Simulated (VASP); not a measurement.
A run of VASP 6.6.1 is set up as follows.

POSCAR

```
TiO2
1.0
    0.0000000000      2.3968295068      2.3968295068
    2.3968295068      0.0000000000      2.3968295068
    2.3968295068      2.3968295068      0.0000000000
Ti O
1 2
Direct
    0.0000000000      0.0000000000      0.0000000000
    0.7500000000      0.7500000000      0.7500000000
    0.2500000000      0.2500000000      0.2500000000
```

File INCAR.step1:

```
PREC = Accurate
ENCUT = 1480
ISMEAR = 0
SIGMA = 0.01
LREAL = F
LASPH = T
NELM = 120
NBANDS = 19
GGA = PE
ALGO = Normal
EDIFF = 1E-5
LWAVE = T
LCHARG = F
GGA_COMPAT = F
```

INCAR.step2

```
PREC = Accurate
ENCUT = 1480
EDIFF = 1E-6
ISMEAR = 0
SIGMA = 0.01
LREAL = F
LASPH = T
NELM = 120
ALGO = Normal
ISIF = 2
LWAVE = F
LCHARG = F
METAGGA = R2SCAN
LMIXTAU = T
NBANDS = 19
ISTART = 1
GGA_COMPAT = F
```

The input KPOINTS:

```
regular mesh
0
Gamma
  10 10 10
```

Potentials or basis: VASP PAW PBE potentials, release 64 (Ti_sv, O_h).

Command:

```bash
$ cat potpaw_PBE.64/Ti_sv/POTCAR potpaw_PBE.64/O_h/POTCAR > POTCAR
$ cp INCAR.step1 INCAR
$ mpirun -np 1 vasp_std > vasp.out
$ cp INCAR.step2 INCAR
$ mpirun -np 1 vasp_std > vasp.out
```

Predict the band gap on the k mesh.

1.55 eV (least direct gap 2.25 eV).

Predict the pressure.

1.4 GPa.

Caveat: the PAW data sets were made with another functional, which shifts forces and pressure a little. A k mesh can miss the band edges.

Time and hardware: the r2SCAN single point behind this (3 atoms in its input) needed 6.8 min on one MPI rank of Intel Xeon Platinum 8488C (Sapphire Rapids). The host was shared with other jobs, which can slow a run.
